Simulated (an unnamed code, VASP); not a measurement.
One calculation of Ru, two programs

```xyz
2
Lattice="-3.1159 2.6929 1.3672 2.6929 -3.1159 1.3672 2.3408 2.3408 -2.1419" Properties=species:S:1:pos:R:3 pbc="T T T"
Ru   -3.0043    2.5813    1.3672
Ru   -0.6048    2.5227    0.2963
```

Alike in both runs: task single point; functional PBE; k mesh 19 × 19 × 13; occupations fermi-dirac, width 0.1 eV; no spin polarisation.

|  | VASP | unnamed code |
| --- | --- | --- |
| version | VASP 6.6.1 | unnamed code |
| potentials or method | VASP PAW PBE potentials, release 64 (Ru_pv) | plane waves (420 eV) with PAW, scalar-relativistic |
| plane-wave cutoff (eV) | 500 | 420 |
| valence electrons in the cell | 28 | 32 |

The unnamed code gave:

| Quantity | Value |
| --- | --- |
| pressure (GPa) | -17.5 |
| traceless stress, the component that is largest in VASP (GPa) | 1.65 |

Question: What did VASP give for the same quantities?

Answer: Pressure (GPa): -17.5; traceless stress, the component that is largest in VASP (GPa): 1.64.

The functional is the same, so the differences come from potentials, cutoffs and numerics. VASP's potentials hold 28 valence electrons a cell and the unnamed code's 32, so a difference there can come from the potentials and not from the codes.

Run times:

- unnamed code: 81 s of wall time on 1 thread of an Intel Xeon Platinum 8259CL (Skylake/Cascade Lake), started by `dft run input.yaml --threads 1 --pin off --max-ram 3584MiB --backend cpu --events-out ev --progress --plain --runs-dir out`.

Each time is that of a single run on a host shared with other jobs, which can slow it. A time includes anything else that the run computed. The unnamed code was a development build. These times show the scale of the cost.
